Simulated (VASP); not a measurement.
# Cr (P6_3/mmc) in VASP: a series of runs

Cr is run at these levels: r2SCAN; tasks: single point.

Program: VASP 6.6.1. These are calculated values, not measurements. Logs are shortened: lines on timing, memory, paths and dates and some standing lists are left out, and cuts for length are marked.

## (1) The cell of the first run

It takes space group P6_3/mmc (No. 194, hexagonal). Conventional cell: a = 2.471 Å, b = 2.471 Å, c = 8.826 Å, α = 90.00°, β = 90.00°, γ = 120.00°. Cr (site symmetry -3m) has 12 Cr at 2.47 to 2.63 Å within 3.3 Å. Cr (site symmetry -6m2) has 12 Cr at 2.47 to 2.63 Å within 3.3 Å.

This isn't the form of Cr at room conditions, which is bcc.

## (2) Single point, r2SCAN

POSCAR reads:

```
Cr
1.0
    2.4713162538      0.0000000000      0.0000000000
   -1.2356581269      2.1402226566      0.0000000000
    0.0000000000      0.0000000000      8.8263377275
Cr
4
Direct
    1.0000000000      1.0000000000      1.0000000000
    1.0000000000      1.0000000000      0.5000000000
    0.3333333333      0.6666666667      0.2500000000
    0.6666666667      0.3333333333      0.7500000000
```

INCAR.step1 reads:

```
SYSTEM = Cr
ALGO = Normal
EDIFF = 1E-4
ENCUT = 520
GGA = PE
ISMEAR = -1
LASPH = .TRUE.
LCHARG = .FALSE.
LREAL = .FALSE.
LWAVE = .TRUE.
NBANDS = 32
NELM = 80
PREC = Accurate
SIGMA = 0.1
```

INCAR.step2 reads:

```
SYSTEM = Cr
ALGO = Normal
EDIFF = 1E-6
ENCUT = 520
ISIF = 2
ISMEAR = -1
ISTART = 1
LASPH = .TRUE.
LCHARG = .FALSE.
LMIXTAU = .TRUE.
LREAL = .FALSE.
LWAVE = .FALSE.
METAGGA = R2SCAN
NBANDS = 32
NELM = 80
PREC = Accurate
SIGMA = 0.1
```

KPOINTS reads:

```
k-points
0
G
  14 14 4
  0 0 0
```

Potentials or basis: VASP PAW PBE potentials, release 64 (Cr_pv).

Run with:

```sh
$ cat potpaw_PBE.64/Cr_pv/POTCAR > POTCAR
$ cp INCAR.step1 INCAR
$ mpirun -np 1 vasp_std > vasp.out
$ cp INCAR.step2 INCAR
$ mpirun -np 1 vasp_std > vasp.out
```

OUTCAR:

```text
SYSTEM = Cr
   EDIFF = 1E-6
   ENCUT = 520
   ISIF = 2
   ISMEAR = -1
   ISTART = 1
   LASPH = .TRUE.
   LREAL = .FALSE.
   METAGGA = R2SCAN
   NELM = 80
   PREC = Accurate

 ion  position               nearest neighbor table
   1  0.000  0.000  0.000-   3 2.63   4 2.63   4 2.63   3 2.63   4 2.63   3 2.63
   2  0.000  0.000  0.500-   3 2.63   4 2.63   4 2.63   3 2.63   4 2.63   3 2.63
   3  0.333  0.667  0.250-   1 2.63   2 2.63   1 2.63   2 2.63   1 2.63   2 2.63
   4  0.667  0.333  0.750-   1 2.63   2 2.63   1 2.63   2 2.63   1 2.63   2 2.63

  LATTYP: Found a hexagonal cell.
 ALAT       =     2.4713162538
 C/A-ratio  =     3.5715128381

  Lattice vectors:

 A1 = (   2.4713162538,   0.0000000000,   0.0000000000)
 A2 = (  -1.2356581269,   2.1402226566,   0.0000000000)
 A3 = (   0.0000000000,   0.0000000000,   8.8263377275)

Analysis of symmetry for initial positions (statically):
=====================================================================
 Subroutine PRICEL returns:
 Original cell was already a primitive cell.

 Routine SETGRP: Setting up the symmetry group for a
 hexagonal supercell.

 Subroutine GETGRP returns: Found 24 space group operations
 (whereof 12 operations were pure point group operations)
 out of a pool of 24 trial point group operations.

The static configuration has the point symmetry D_3d.
 The point group associated with its full space group is D_6h.

Analysis of symmetry for dynamics (positions and initial velocities):
=====================================================================
 Subroutine PRICEL returns:
 Original cell was already a primitive cell.

 Routine SETGRP: Setting up the symmetry group for a
 hexagonal supercell.

 Subroutine GETGRP returns: Found 24 space group operations
 (whereof 12 operations were pure point group operations)
 out of a pool of 24 trial point group operations.

The dynamic configuration has the point symmetry D_3d.
 The point group associated with its full space group is D_6h.

 Subroutine INISYM returns: Found 24 space group operations
 (whereof 12 operations are pure point group operations),
 and found     1 'primitive' translations

----------------------------------------------------------------------------------------

                                     Primitive cell

  volume of cell :      46.6840

  direct lattice vectors                    reciprocal lattice vectors
     2.471316254  0.000000000  0.000000000     0.404642667  0.233620553  0.000000000
    -1.235658127  2.140222657  0.000000000     0.000000000  0.467241105  0.000000000
     0.000000000  0.000000000  8.826337728     0.000000000  0.000000000  0.113297274

  length of vectors
     2.471316254  2.471316254  8.826337728     0.467241105  0.467241105  0.113297274

  position of ions in fractional coordinates (direct lattice)
     0.000000000  0.000000000  0.000000000
     0.000000000  0.000000000  0.500000000
     0.333333333  0.666666667  0.250000000
     0.666666667  0.333333333  0.750000000

  ion indices of the primitive-cell ions
   primitive index   ion index
                 1           1
                 2           2
                 3           3
                 4           4

----------------------------------------------------------------------------------------

 KPOINTS: k-points

Automatic generation of k-mesh.
 Grid dimensions read from file:
 generate k-points for:   14   14    4

 Generating k-lattice:

  Cartesian coordinates                     Fractional coordinates (reciprocal lattice)
     0.028903048  0.016687182  0.000000000     0.071428571  0.000000000  0.000000000
     0.000000000  0.033374365  0.000000000     0.000000000  0.071428571  0.000000000
     0.000000000  0.000000000  0.028324318     0.000000000  0.000000000  0.250000000

  Length of vectors
     0.033374365  0.033374365  0.028324318

  Shift w.r.t. Gamma in fractional coordinates (k-lattice)
     0.000000000  0.000000000  0.000000000

 Subroutine IBZKPT returns following result:
 ===========================================

 Found     72 irreducible k-points:

 Following reciprocal coordinates:
            Coordinates               Weight
  0.000000  0.000000  0.000000      1.000000
  0.071429  0.000000  0.000000      6.000000
  0.142857  0.000000  0.000000      6.000000
  0.214286  0.000000  0.000000      6.000000
  0.285714 -0.000000  0.000000      6.000000
  0.357143  0.000000  0.000000      6.000000
[... 16 lines left out ...]
  0.285714  0.285714  0.000000      6.000000
  0.357143  0.285714  0.000000      6.000000
 [... further k-points ...]
   k-points           NKPTS =     72   k-points in BZ     NKDIM =     72   number of bands    NBANDS=     32
   number of dos      NEDOS =    301   number of ions     NIONS =      4
   total plane-waves  NPLWV =  22680
   dimension x,y,z NGX =    18 NGY =   18 NGZ =   70
   dimension x,y,z NGXF=    36 NGYF=   36 NGZF=  140
   ions per type =               4
   NGX,Y,Z   is equivalent  to a cutoff of  12.11, 12.11, 13.18 a.u.
   NGXF,Y,Z  is equivalent  to a cutoff of  24.22, 24.22, 26.37 a.u.
 SYSTEM =  Cr
   PREC   = accura    normal or accurate (medium, high low for compatibility)
   ISTART =      1    job   : 0-new  1-cont  2-samecut
   ICHARG =      0    charge: 1-file 2-atom 10-const
   ISPIN  =      1    spin polarized calculation?
   LNONCOLLINEAR =      F non collinear calculations
   LSORBIT =      F    spin-orbit coupling
   LASPH  =      T    aspherical Exc in radial PAW
   ENCUT  =  520.0 eV  38.22 Ry    6.18 a.u.   4.60  4.60 16.41*2*pi/ulx,y,z
   NELM   =     80;   NELMIN=  2; NELMDL=  0     # of ELM steps
   EDIFF  = 0.1E-05   stopping-criterion for ELM
   LREAL  =      F    real-space projection
   EDIFFG = 0.1E-04   stopping-criterion for IOM
   NSW    =      0    number of steps for IOM
   IBRION =     -1    ionic relax: 0-MD 1-quasi-New 2-CG
   NFREE  =      0    steps in history (QN), initial steepest desc. (CG)
   ISIF   =      2    stress and relaxation
   ISYM   =      2    0-nonsym 1-usesym 2-fastsym
   POTIM  = 0.5000    time-step for ionic-motion
   TEBEG  =    0.0;   TEEND  =   0.0 temperature during run
   PSTRESS=    0.0 pullay stress
   NELECT =      48.0000    total number of electrons
   NUPDOWN=      -1.0000    fix difference up-down
   EMIN   =  10.00;   EMAX   =-10.00  energy-range for DOS
   EFERMI =   0.00;   METHOD = LEGACY
   ISMEAR =    -1;   SIGMA  =   0.10  broadening in eV -4-tet -1-fermi 0-gaus
   EFERMI_NEDOS =   21; number of points for ismear=-14 and -15
   IALGO  =     38    algorithm
   IMIX   =      4    mixing-type and parameters
     AMIX     =   0.40;   BMIX     =  1.00
     AMIX_MAG =   1.60;   BMIX_MAG =  1.00
  volume/ion in A,a.u.               =      11.67        78.76
  Fermi-wavevector in a.u.,A,eV,Ry     =   1.652340  3.122469 37.146980  2.730226
  Thomas-Fermi vector in A             =   2.740965
   LORBIT       =      0    0 simple, 1 ext, 2 COOP (PROOUT), +10 PAW based schemes
   METAGGA = R2SCAN    functional components
   LHFCALC =     F    Hartree Fock is set to
   AEXX    =    0.0000 exact exchange contribution
   IVDW    =     0    specifies the selected vdW correction
   LEPSILON=     F    determine dielectric tensor
   LRPA    =     F    only Hartree local field effects (RPA)
 non-spin polarized calculation
  energy-cutoff  :      520.00
  volume of cell :       46.68
 maximum number of plane-waves:      1280
   NGX =  9   NGY =  9   NGZ = 33

 number of electron      47.9999972 magnetization

 Free energy of the ion-electron system (eV)
  ---------------------------------------------------
  ext. energy  EPLUGINS =         0.00000000
  ---------------------------------------------------
  free energy    TOTEN  =       -57.50963737 eV

  energy without entropy =      -57.33225855  energy(sigma->0) =      -57.42094796

 E-fermi :  10.6650     XC(G=0): -14.8851

 val. band max:       10.6598882806   @ k =   0.0714   0.0000   0.0000
 cond. band min:      10.6672425325   @ k =   0.0714   0.0714   0.5000
 fundamental gap:      0.0073542519
 Fermi energy:        10.6650265889

 k-point     1 :       0.0000    0.0000    0.0000
  band No.  band energies     occupation
      1     -34.3102      2.00000
      2     -33.9502      2.00000
      3     -33.9348      2.00000
      4     -33.5616      2.00000
      5     -33.4103      2.00000
      6     -33.4103      2.00000
[... 24 lines left out ...]
     31      12.4650      0.00000
     32      12.4652      0.00000

 k-point     2 :       0.0714    0.0000    0.0000
  band No.  band energies     occupation
      1     -34.2946      2.00000
      2     -33.9465      2.00000
      3     -33.9314      2.00000
      4     -33.5631      2.00000
      5     -33.4570      2.00000
      6     -33.4272      2.00000
[... 24 lines left out ...]
     31      12.4740      0.00000
     32      12.5324      0.00000

 k-point     3 :       0.1429    0.0000    0.0000
  band No.  band energies     occupation
      1     -34.2498      2.00000
      2     -33.9403      2.00000
      3     -33.9270      2.00000
      4     -33.5857      2.00000
      5     -33.5696      2.00000
      6     -33.5481      2.00000
[... 24 lines left out ...]
     31      12.4584      0.00000
     32      12.5880      0.00000

 k-point     4 :       0.2143    0.0000    0.0000
  band No.  band energies     occupation
      1     -34.1822      2.00000
      2     -33.9546      2.00000
      3     -33.9514      2.00000
      4     -33.7657      2.00000
      5     -33.7257      2.00000
      6     -33.6697      2.00000
[... 654 lines left out ...]
     31      13.0628      0.00000
     32      13.1301      0.00000

 k-point    23 :       0.2857    0.2857    0.0000
  band No.  band energies     occupation
      1     -34.1906      2.00000
      2     -34.1660      2.00000
      3     -34.1540      2.00000
      4     -34.0844      2.00000
      5     -33.9543      2.00000
      6     -33.9495      2.00000
[... 24 lines left out ...]
     31      13.0602      0.00000
     32      13.0699      0.00000

 k-point    24 :       0.3571    0.2857    0.0000
  band No.  band energies     occupation
      1     -34.1711      2.00000
      2     -34.1337      2.00000
      3     -34.1028      2.00000
      4     -34.0881      2.00000
      5     -33.9984      2.00000
      6     -33.9873      2.00000
[... 24 lines left out ...]
     31      12.8162      0.00000
     32      12.9657      0.00000

 [... further k-points ...]

------------------------ aborting loop because EDIFF is reached ----------------------------------------

  FORCE on cell =-STRESS in cart. coord.  units (eV):
  Direction    XX          YY          ZZ          XY          YZ          ZX
  --------------------------------------------------------------------------------------
  -------------------------------------------------------------------------------------
  Total        0.2286868      0.2286868      0.2108062      0.0000000     -0.0000000     -0.0000000
  in kB        7.8484495      7.8484495      7.2347926      0.0000000     -0.0000000     -0.0000000
  external PRESSURE =       7.6438972 kB  Pullay stress =       0.0000000 kB

 VOLUME and BASIS-vectors are now :
 -----------------------------------------------------------------------------
  energy-cutoff  :      520.00
  volume of cell :       46.68
      direct lattice vectors                 reciprocal lattice vectors
     2.471316254  0.000000000  0.000000000     0.404642667  0.233620553  0.000000000
    -1.235658127  2.140222657  0.000000000     0.000000000  0.467241105  0.000000000
     0.000000000  0.000000000  8.826337728     0.000000000  0.000000000  0.113297274

 POSITION                                       TOTAL-FORCE (eV/Angst)
 -----------------------------------------------------------------------------------
      0.00000      0.00000      0.00000        -0.000000     -0.000000     -0.000000
      0.00000      0.00000      4.41317        -0.000000     -0.000000     -0.000000
     -0.00000      1.42682      2.20658         0.000000      0.000000     -0.000000
      1.23566      0.71341      6.61975        -0.000000      0.000000      0.000000
 -----------------------------------------------------------------------------------
    total drift:                                0.000000     -0.000000      0.000000

  FREE ENERGIE OF THE ION-ELECTRON SYSTEM (eV)
  ---------------------------------------------------
  free  energy   TOTEN  =       -57.5096373734 eV

  energy  without entropy=      -57.3322585504  energy(sigma->0) =      -57.42094796
```

It took 9.1 min on 1 thread of Oxide Virtual Turin-like, shared host; peak memory 0.19 GiB.

Results:

```yaml
Free_energy: -57.5096 eV
Pressure: 0.8 GPa
Band_gap_on_the_k_mesh: zero (bands 24 and 25 overlap by 1.53 eV)
```

Caveat: the PAW data sets were made with another functional, which shifts forces and pressure a little; the run has no spin polarisation. Spin polarisation is off, so any magnetic state and its effect on volume and gap are missing.

## (3) Single point, r2SCAN

POSCAR is that of step 2.

INCAR.step1 reads:

```
SYSTEM = Cr
PREC     = Accurate       ! precision mode
ENCUT    = 520            ! plane-wave cutoff, eV
ISMEAR   = -1             ! smearing method
SIGMA    = 0.1            ! smearing width, eV
LREAL    = .FALSE.        ! projectors in reciprocal space
LASPH    = .TRUE.         ! aspherical terms in the spheres
NELM     = 60             ! most SCF steps
NBANDS   = 32             ! bands
GGA      = PE             ! functional
ALGO     = Normal         ! electronic algorithm
EDIFF    = 1E-4           ! SCF threshold, eV
LWAVE    = .TRUE.         ! write WAVECAR
LCHARG   = .FALSE.        ! write CHGCAR
```

INCAR.step2 reads:

```
SYSTEM = Cr
PREC     = Accurate       ! precision mode
ENCUT    = 520            ! plane-wave cutoff, eV
EDIFF    = 1E-6           ! SCF threshold, eV
ISMEAR   = -1             ! smearing method
SIGMA    = 0.1            ! smearing width, eV
LREAL    = .FALSE.        ! projectors in reciprocal space
LASPH    = .TRUE.         ! aspherical terms in the spheres
NELM     = 60             ! most SCF steps
ALGO     = Normal         ! electronic algorithm
ISIF     = 2              ! what is computed and relaxed
LWAVE    = .FALSE.        ! write WAVECAR
LCHARG   = .TRUE.         ! write CHGCAR
METAGGA  = R2SCAN         ! meta-GGA
LMIXTAU  = .TRUE.       
LELF     = .TRUE.         ! ELF
LVHAR    = .TRUE.       
NBANDS   = 32             ! bands
ISTART   = 1
```

KPOINTS reads:

```
regular mesh
0
G
  19 19 5
  0 0 0
```

Potentials or basis: VASP PAW PBE potentials, release 64 (Cr_pv).

Run with:

```sh
$ cat potpaw_PBE.64/Cr_pv/POTCAR > POTCAR
$ cp INCAR.step1 INCAR
$ mpirun -np 1 vasp_std > vasp.out
$ cp INCAR.step2 INCAR
$ mpirun -np 1 vasp_std > vasp.out
```

Run time: 17 min. Hardware: 1 thread of Oxide Virtual Turin-like, shared host; peak memory 0.23 GiB.

Results (log left out):

- Free energy: -57.5086 eV
- Pressure: 0.7 GPa
- Band gap on the k mesh: zero (bands 24 and 25 overlap by 1.50 eV)

Levels at points of the mesh, in eV from the Fermi level:
| k point | band 20 | band 21 | band 22 | band 23 | band 24 | band 25 | band 26 | band 27 | band 28 | band 29 |
| --- | --- | --- | --- | --- | --- | --- | --- | --- | --- | --- |
| (0.00, 0.00, 0.00) | -0.51 | -0.46 | -0.46 | -0.38 | -0.38 | -0.23 | -0.23 | -0.13 | -0.13 | 1.38 |

Caveat: the PAW data sets were made with another functional, which shifts forces and pressure a little; the run has no spin polarisation.
